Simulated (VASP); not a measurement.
# AlSi16C16 (a cell with a defect) in VASP: further runs, part 2 of 2

VASP 6.6.1. The steps go on from the part before.

## 3. Single point, PBE, collinear spin

INCAR reads:

```
PREC = Accurate
ENCUT = 520
EDIFF = 1E-6
ISMEAR = -1
SIGMA = 0.01
LREAL = Auto
LASPH = True
NELM = 200
ALGO = Normal
ISIF = 2
LWAVE = False
LCHARG = False
ISPIN = 2
MAGMOM = 0 0.01 0.02 0 0 0.01 0.02 0.01 0 0.01 0.02 0 0 0.01 0.02 0 0.05 0 0 0 0 0 0.02 0.01 0 0 0 0 0.01 0.01 0 0 0
LORBIT = 11
NUPDOWN = 1.0
GGA = PE
NBANDS = 92
GGA_COMPAT = False
```

KPOINTS reads:

```
Automatic mesh
0
Gamma
  1 1 1
```

POSCAR reads:

```
AlSi16C16
1.0
    6.1879230296      0.0000000560      0.0000000000
   -3.0939615633      5.3588985123      0.0000000000
    0.0000000000      0.0000000000     10.1287833600
Si C Al
16 16 1
Direct
    0.3367025040      0.1636986694      0.9514113785
    0.1681490712      0.3320709935      0.4350300319
   -0.0254557293     -0.0261195664      0.6762665709
   -0.0038108695     -0.0068595401      0.1905283307
    0.3349809669      0.6709225206      0.9534406823
    0.1702869434      0.8384966532      0.4357109372
   -0.0109007302      0.5111727827      0.6792872325
   -0.0028137976      0.5030285125      0.1908408971
    0.8291876074      0.1651935860      0.9535330081
    0.6616619506      0.3298496104      0.4357240137
    0.5028065218     -0.0027551818      0.6833104683
    0.5005745136     -0.0004051156      0.1984101270
    0.8340060917      0.6662743058      0.9525553467
    0.6655131298      0.8346698973      0.4398937073
    0.5262297747      0.5252964648      0.6764226439
    0.5070922699      0.5040593082      0.1905421956
    0.3312844607      0.1693416650      0.7496617005
    0.1670208328      0.3332316233      0.2476832275
    0.0002663392     -0.0002815948      0.4953732134
   -0.0006990342     -0.0017668797      0.0023975522
    0.3301220886      0.6651112602      0.7498617261
    0.1690218493      0.8342229228      0.2508476584
   -0.0014687916      0.5016833132      0.4971317013
   -0.0007671899      0.5009479500      0.0035032449
    0.8348873222      0.1699949462      0.7497536491
    0.6659637088      0.3311679277      0.2508592215
    0.4992357370      0.0008546649      0.4980415110
    0.5006693513     -0.0005299305      0.0075620227
    0.8357766251      0.6645391192      0.7519649331
    0.6657296732      0.8345131781      0.2526247969
    0.5005114955      0.4999422150      0.4954621397
    0.5020570292      0.5010020742      0.0024658581
    0.1672335157      0.3325644607      0.8132484930
```

Potentials or basis: VASP PAW PBE potentials, release 64 (Si, C, Al).

Run with:

```
cat potpaw_PBE.64/Si/POTCAR potpaw_PBE.64/C/POTCAR potpaw_PBE.64/Al/POTCAR > POTCAR
mpirun -np 1 vasp_gam > vasp.out
```

OUTCAR:

```text
PREC = Accurate
   ENCUT = 520
   EDIFF = 1E-6
   ISMEAR = -1
   LREAL = Auto
   LASPH = True
   NELM = 200
   ISIF = 2
   ISPIN = 2
   LORBIT = 11
   NUPDOWN = 1.0
   GGA = PE

 ion  position               nearest neighbor table
   1  0.337  0.164  0.951-  28 1.85  32 1.88  20 1.88  17 2.04  33 2.29  16 3.03   4 3.03   9 3.04
                             5 3.04  12 3.06  13 3.09  13 3.09   5 3.14   9 3.15
   2  0.168  0.332  0.435-  19 1.88  31 1.88  18 1.90  23 1.92  10 3.06   6 3.06  16 3.07   4 3.07
                             8 3.08  14 3.09  14 3.09   3 3.11  15 3.11   6 3.13  10 3.13   7 3.13
   3  0.975  0.974  0.676-  29 1.83  19 1.84  25 1.96  17 2.05  33 2.37  15 2.77   7 2.91  14 2.91
                            11 2.99   6 3.02   2 3.11
   4  0.996  0.993  0.191-  30 1.88  22 1.88  20 1.91  18 1.91  13 2.98   9 3.01  16 3.03   1 3.03
                             8 3.04   6 3.05   2 3.07  14 3.09  12 3.09  12 3.10
   5  0.335  0.671  0.953-  28 1.84  24 1.87  32 1.87  21 2.06  33 2.30   8 3.01  16 3.01  12 3.04
                             1 3.04   9 3.06  13 3.09  13 3.10   9 3.13   1 3.14
   6  0.170  0.838  0.436-  27 1.87  22 1.87  19 1.88  23 1.91  12 2.99   3 3.02   7 3.03  10 3.04
                             4 3.05   2 3.06   8 3.06  14 3.08  11 3.08  14 3.11   2 3.13  10 3.15
   7  0.989  0.511  0.679-  29 1.80  23 1.85  21 1.97  25 1.97  33 2.34  15 2.91   3 2.91   6 3.03
                            10 3.03  11 3.10  11 3.10   2 3.13
   8  0.997  0.503  0.191-  22 1.88  26 1.88  24 1.90  18 1.91  13 2.98   9 3.01   5 3.01  16 3.04
                             4 3.04   6 3.06  10 3.06   2 3.08  12 3.09  12 3.10
   9  0.829  0.165  0.954-  28 1.84  24 1.87  20 1.87  25 2.06  33 2.30   8 3.01   4 3.01  12 3.04
                             1 3.04   5 3.06  13 3.09  13 3.10   5 3.13   1 3.15
  10  0.662  0.330  0.436-  26 1.87  27 1.87  31 1.88  23 1.91  12 2.99  15 3.02   7 3.03   6 3.04
                            16 3.05   2 3.06   8 3.06  14 3.08  11 3.08  14 3.11   2 3.13   6 3.15
  11  0.503  0.997  0.683-  27 1.88  25 1.90  21 1.90  17 1.96   3 2.99  15 3.00  14 3.02   6 3.08
                            10 3.08   7 3.10   7 3.10
  12  0.501  1.000  0.198-  30 1.85  22 1.85  26 1.85  28 1.93   6 2.99  10 2.99  14 3.02   9 3.04
                             5 3.04   1 3.06  16 3.09   4 3.09   8 3.09   8 3.10   4 3.10  16 3.10
  13  0.834  0.666  0.953-  24 1.85  20 1.85  32 1.85  29 2.03   4 2.98  16 2.98   8 2.98   5 3.09
                             9 3.09   1 3.09   1 3.09   9 3.10   5 3.10
  14  0.666  0.835  0.440-  27 1.88  19 1.88  31 1.88  30 1.90   3 2.91  15 2.92  12 3.02  11 3.02
                            10 3.08   6 3.08  16 3.09   4 3.09   2 3.09   2 3.09   6 3.11  10 3.11
  15  0.526  0.525  0.676-  29 1.83  31 1.84  21 1.96  17 2.05  33 2.37   3 2.77   7 2.91  14 2.92
                            11 3.00  10 3.02   2 3.11
[... 435 lines left out ...]
  -------------------------------------------------------------------------------------
  Total       34.5413930     34.8943522      4.6778238      0.3286479     -0.0247837      0.0732165
  in kB      164.7679396    166.4516110     22.3139638      1.5677027     -0.1182223      0.3492544
  external PRESSURE =     117.8445048 kB  Pullay stress =       0.0000000 kB

 VOLUME and BASIS-vectors are now :
 -----------------------------------------------------------------------------
  energy-cutoff  :      520.00
  volume of cell :      335.88
      direct lattice vectors                 reciprocal lattice vectors
     6.187923030  0.000000056  0.000000000     0.161605112  0.093302757  0.000000000
    -3.093961563  5.358898512  0.000000000    -0.000000002  0.186605511  0.000000000
     0.000000000  0.000000000 10.128783360     0.000000000  0.000000000  0.098728541

 POSITION                                       TOTAL-FORCE (eV/Angst)
 -----------------------------------------------------------------------------------
      1.57701      0.87724      9.63664         0.000773     -0.000908      0.001357
      0.01308      1.77953      4.40632         0.000575      0.003803      0.006756
      3.01726      5.21893      6.84976         0.004971      0.011597      0.011134
      3.09160      5.32214      1.92982         0.000106      0.004099     -0.001276
     -0.00297      3.59541      9.65719        -0.003854     -0.004832      0.001060
     -1.54055      4.49342      4.41322         0.001757     -0.001891      0.005233
[... 25 lines left out ...]
      1.55661      2.68482      0.02498        -0.005006     -0.003914     -0.014857
      0.00589      1.78218      8.23722         0.007486      0.003795     -0.003289
 -----------------------------------------------------------------------------------
    total drift:                                0.002779     -0.005580      0.046141

  FREE ENERGIE OF THE ION-ELECTRON SYSTEM (eV)
  ---------------------------------------------------
  free  energy   TOTEN  =      -218.3678998712 eV

  energy  without entropy=     -218.3678998712  energy(sigma->0) =     -218.36789987

 total charge

# of ion       s       p       d       tot
------------------------------------------
    1        0.665   0.987   0.000   1.653
    2        0.665   0.982   0.000   1.648
    3        0.672   0.986   0.000   1.658
    4        0.658   0.972   0.000   1.630
    5        0.665   0.985   0.000   1.650
    6        0.665   0.991   0.000   1.656
[... 25 lines left out ...]
   32        0.793   1.781   0.000   2.575
   33        0.455   0.554   0.000   1.009
--------------------------------------------------
tot         23.904  44.788   0.000  68.692

 magnetization (x)

# of ion       s       p       d       tot
------------------------------------------
    1       -0.000   0.002   0.000   0.002
    2        0.000   0.009   0.000   0.009
    3        0.001   0.024   0.000   0.025
    4        0.002  -0.000   0.000   0.002
    5       -0.000   0.000   0.000  -0.000
    6        0.000   0.009   0.000   0.009
[... 25 lines left out ...]
   32        0.001  -0.000   0.000   0.000
   33        0.001   0.005   0.000   0.005
--------------------------------------------------
tot          0.116   0.120   0.000   0.236
```

OSZICAR:

```text
N       E                     dE             d eps       ncg     rms          rms(c)
DAV:   1     0.892702451266E+03    0.89270E+03   -0.67597E+04   368   0.136E+03
DAV:   2    -0.126758794942E+03   -0.10195E+04   -0.92696E+03   568   0.270E+02
DAV:   3    -0.249822408067E+03   -0.12306E+03   -0.12084E+03   432   0.894E+01
DAV:   4    -0.253684053617E+03   -0.38616E+01   -0.38425E+01   464   0.170E+01
DAV:   5    -0.253776617638E+03   -0.92564E-01   -0.92385E-01   448   0.275E+00    0.372E+01
DAV:   6    -0.219682762873E+03    0.34094E+02   -0.10810E+02   444   0.237E+01    0.164E+01
DAV:   7    -0.218480367398E+03    0.12024E+01   -0.10835E+01   464   0.793E+00    0.730E+00
DAV:   8    -0.218365924722E+03    0.11444E+00   -0.76504E-01   432   0.241E+00    0.233E+00
DAV:   9    -0.218362639959E+03    0.32848E-02   -0.90051E-02   432   0.890E-01    0.916E-01
DAV:  10    -0.218365475027E+03   -0.28351E-02   -0.82516E-03   456   0.255E-01    0.350E-01
DAV:  11    -0.218367364283E+03   -0.18893E-02   -0.22050E-03   456   0.150E-01    0.138E-01
DAV:  12    -0.218367840978E+03   -0.47670E-03   -0.56498E-04   408   0.805E-02    0.509E-02
DAV:  13    -0.218367880901E+03   -0.39924E-04   -0.12560E-04   488   0.343E-02    0.259E-02
DAV:  14    -0.218367893242E+03   -0.12340E-04   -0.18238E-05   408   0.138E-02    0.115E-02
DAV:  15    -0.218367898483E+03   -0.52413E-05   -0.71502E-06   424   0.891E-03    0.459E-03
DAV:  16    -0.218367899580E+03   -0.10967E-05   -0.93807E-07   240   0.331E-03    0.206E-03
DAV:  17    -0.218367899871E+03   -0.29167E-06   -0.22789E-07   208   0.157E-03
   1 F= -.21836790E+03 E0= -.21836790E+03  d E =-.148688E-10  mag=     1.0000
```

Run time: 6.2 min. Hardware: 1 thread of Intel Xeon 8259CL, shared host; peak memory 0.52 GiB.

What came out:

| Quantity | Value |
| --- | --- |
| Free energy | -218.3679 eV |
| Pressure | 11.8 GPa |
| Largest force | 0.023 eV/Å |
| Net moment | 1.00 μB per cell |
| Site moments | Si +0.00, +0.01, +0.03, -0.00, +0.02 (each value once); C +0.05, -0.00, +0.00, +0.02, +0.01, -0.01 (each value once); Al +0.01 μB |
| Valence electrons inside the program's atomic spheres | Si 1.65, 1.66, 1.63, 1.69, 1.64, 1.60 (each value once); C 2.51, 2.56, 2.60, 2.58, 2.55, 2.57, 2.63, 2.61 (each value once); Al 1.01 |

Forces on the atoms (eV/Å):
```
Si   0.001 -0.001  0.001
Si   0.001  0.004  0.007
Si   0.005  0.012  0.011
Si   0.000  0.004 -0.001
Si  -0.004 -0.005  0.001
Si   0.002 -0.002  0.005
Si   0.007 -0.005  0.010
Si   0.003 -0.003  0.001
Si   0.000  0.004 -0.004
Si   0.000  0.003  0.008
Si   0.001  0.004  0.008
Si  -0.003  0.003  0.007
Si   0.002 -0.003 -0.011
Si  -0.001 -0.003  0.004
Si  -0.007 -0.001  0.002
Si  -0.002 -0.002  0.000
C    0.015 -0.018  0.000
C   -0.004  0.000  0.005
C    0.000 -0.002  0.012
C    0.000  0.005 -0.012
C   -0.005  0.016 -0.007
C   -0.007 -0.003 -0.010
C    0.002 -0.004 -0.001
C    0.000  0.000 -0.013
C   -0.015 -0.007  0.002
C   -0.001  0.008 -0.010
C    0.007 -0.003 -0.005
C    0.004 -0.003  0.009
C   -0.007  0.002  0.002
C    0.002  0.001 -0.014
C    0.002 -0.001  0.010
C   -0.005 -0.004 -0.015
Al   0.007  0.004 -0.003
```

Stress tensor (GPa, compression positive):
```
16.48  0.16  0.03
 0.16 16.65 -0.01
 0.03 -0.01  2.23
```

Caveat: the k points lie up to 1.17 Å⁻¹ apart, too coarse for converged energies, forces and pressures; the total moment is fixed, so each spin has its own Fermi level and the state may be an excited one.
